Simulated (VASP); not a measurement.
Set up this calculation in VASP 6.6.1, as the native input.

- Task: single point
- Functional: r2SCAN
- Potentials or basis: VASP PAW PBE potentials, release 64 (As, Ga_d, Sb)
- Cutoff: 520 eV
- k mesh: 6 × 4 × 4
- Occupations: fermi-dirac, width 0.02 eV
- Spin: no spin polarisation
- Dipole correction: no
- Further INCAR settings: ALGO = Normal; EDIFF = 1e-07; NBANDS = 46

The system is Ga4SbAs3.

```
CELL_PARAMETERS angstrom
4.09417 0.00000 0.00000
0.00000 8.18664 0.00000
0.00000 0.00000 5.77327
ATOMIC_POSITIONS crystal
As 0.00000 0.24210 0.00017
As 0.50000 0.00000 0.50071
As 0.00000 0.75790 0.00017
Ga 0.50000 0.23694 0.75859
Ga 0.00000 0.00000 0.25855
Ga 0.50000 0.76306 0.75859
Ga 0.00000 0.50000 0.22351
Sb 0.50000 0.50000 0.49969
```

These files were run (other wordings do the same):

POSCAR

```
Ga4SbAs3
1.0
    4.0941651626      0.0000000000      0.0000000000
    0.0000000000      8.1866380325      0.0000000000
    0.0000000000      0.0000000000      5.7732668314
As Ga Sb
3 4 1
Direct
    0.0000000000      0.2420996401      0.0001723685
    0.5000000000      0.0000000000      0.5007149643
    0.0000000000      0.7579003599      0.0001723685
    0.5000000000      0.2369364711      0.7585944110
    0.0000000000      0.0000000000      0.2585455791
    0.5000000000      0.7630635289      0.7585944110
    0.0000000000      0.5000000000      0.2235126200
    0.5000000000      0.5000000000      0.4996932774
```

INCAR.step1

```
PREC = Accurate
ENCUT = 520
ISMEAR = -1
SIGMA = 0.02
LREAL = False
LASPH = True
NELM = 80
NBANDS = 46
GGA = PE
ALGO = Normal
EDIFF = 1E-4
LWAVE = True
LCHARG = False
```

INCAR.step2

```
PREC = Accurate
ENCUT = 520
EDIFF = 1E-7
ISMEAR = -1
SIGMA = 0.02
LREAL = False
LASPH = True
NELM = 80
ALGO = Normal
ISIF = 2
LWAVE = False
LCHARG = True
METAGGA = R2SCAN
LMIXTAU = True
LELF = True
LVHAR = True
NBANDS = 46
ISTART = 1
```

KPOINTS

```
Automatic mesh
0
Gamma
  6 4 4
```

Potentials or basis: VASP PAW PBE potentials, release 64 (As, Ga_d, Sb).

Command:

```console
$ cat potpaw_PBE.64/As/POTCAR potpaw_PBE.64/Ga_d/POTCAR potpaw_PBE.64/Sb/POTCAR > POTCAR
$ cp INCAR.step1 INCAR
$ mpirun -np 1 vasp_std > vasp.out
$ cp INCAR.step2 INCAR
$ mpirun -np 1 vasp_std > vasp.out
```

Results of the run:

```json
{
  "Pressure": "0.1 GPa",
  "Largest force": "0.006 eV/Å",
  "Band gap on the k mesh": "0.46 eV"
}
```

Caveat: semilocal functionals underestimate gaps, and a narrow one can read as zero; the PAW data sets were made with another functional, which shifts forces and pressure a little; spin-orbit coupling is left out, which moves the levels of the heavy elements.

It took 11 min on 1 thread of Intel(R) Xeon(R) 6975P-C (Granite Rapids), with other jobs on the host, peak memory 0.51 GiB.
